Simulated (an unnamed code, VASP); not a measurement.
AgI in VASP and in the unnamed code

INCAR

```
PREC     = Accurate       # precision mode
ENCUT    = 500            # plane-wave cutoff, eV
EDIFF    = 1E-6           # SCF threshold, eV
ISMEAR   = 0              # smearing method
SIGMA    = 0.05           # smearing width, eV
LREAL    = False          # projectors in reciprocal space
LASPH    = True           # aspherical terms in the spheres
NELM     = 200            # most SCF steps
ALGO     = Normal         # electronic algorithm
ISIF     = 2              # what is computed and relaxed
LWAVE    = False          # write WAVECAR
LCHARG   = False          # write CHGCAR
MAGMOM   = 0 0 0 0 0 0    # initial moments
LORBIT   = 11             # projections on sites
LSORBIT  = True           # spin-orbit coupling
GGA_COMPAT= False        
LORBMOM  = True         
LMAXMIX  = 4              # l up to which the mixer works
GGA      = PS             # functional
NBANDS   = 30             # bands
```

File KPOINTS:

```
regular mesh
0
Gamma
  8 8 8
```

The input POSCAR:

```
AgI
1.0
    0.0000000000      3.2364994200      3.2364994200
    3.2364994200      0.0000000000      3.2364994200
    3.2364994200      3.2364994200      0.0000000000
Ag I
1 1
Direct
    0.0000000000      0.0000000000      0.0000000000
    0.7500000000      0.7500000000      0.7500000000
```

Input for the unnamed code:

```yaml
crystal:
  lattice:
    - [0.0, 3.23649942, 3.23649942]
    - [3.23649942, 0.0, 3.23649942]
    - [3.23649942, 3.23649942, 0.0]
  atoms:
    - { symbol: Ag, position: [0.0, 0.0, 0.0] }
    - { symbol: I, position: [0.75, 0.75, 0.75] }
basis:
  ecutwfc: 420
  ecutrho_ratio: 4
kpoints:
  mp_grid: { grid: [8, 8, 8] }
  band_path:
    path:
      - [[0.0, 0.0, 0.0], [-0.5, -0.5, 0.0], [-0.375, -0.375, 0.25]]
      - [[-0.375, 0.0, 0.375], [0.0, 0.0, 0.0], [0.0, 0.0, 0.5], [-0.5, -0.25, 0.25], [-0.5, -0.5, 0.0]]
    npoints: 10
hamiltonian:
  xc: pbesol
scf:
  occupations: { method: gaussian, width: 0.05 }
output:
  forces: true
  stress: true
  eigenvalues: true
  populations: true
  eigenstates:
    nscf_kmesh: { grid: [14, 14, 14] }
    de_dk: true
    e_range: [-2.5, 3.698456571386]
  write_density: true
  write_potential: true
  elf: true
  volumetric_format: npy
magnetization:
  noncollinear: true
  spin_orbit: true
```

Alike in both runs: task single point; functional PBEsol; k mesh 8 × 8 × 8; occupations gaussian, width 0.05 eV; non-collinear spin, spin-orbit coupling.

|  | VASP | unnamed code |
| --- | --- | --- |
| version | VASP 6.6.1 | unnamed code |
| potentials or method | VASP PAW PBE potentials, release 64 (Ag, I) | plane waves, PAW |
| plane-wave cutoff (eV) | 500 | 420 |
| valence electrons in the cell | 18 | 36 |

|  | VASP | unnamed code | unnamed code less VASP |
| --- | --- | --- | --- |
| pressure (GPa) | -0.4 | -0.3 | +0.03 |

VASP's potentials were made for PBE, not for PBEsol. VASP's potentials hold 18 valence electrons a cell and the unnamed code's 36, so a difference there can come from the potentials and not from the codes.

Run times:

- unnamed code: 15 s of wall time on 4 threads of an Intel Xeon 6975P-C (Granite Rapids), started by `dft run input.yaml --threads 4 --pin off --max-ram 9216MiB --backend cpu --events-out ev --progress --plain --runs-dir out`.

Each time is that of a single run on a shared host, so it is rough. A time includes anything else that the run computed. The unnamed code was a development build.
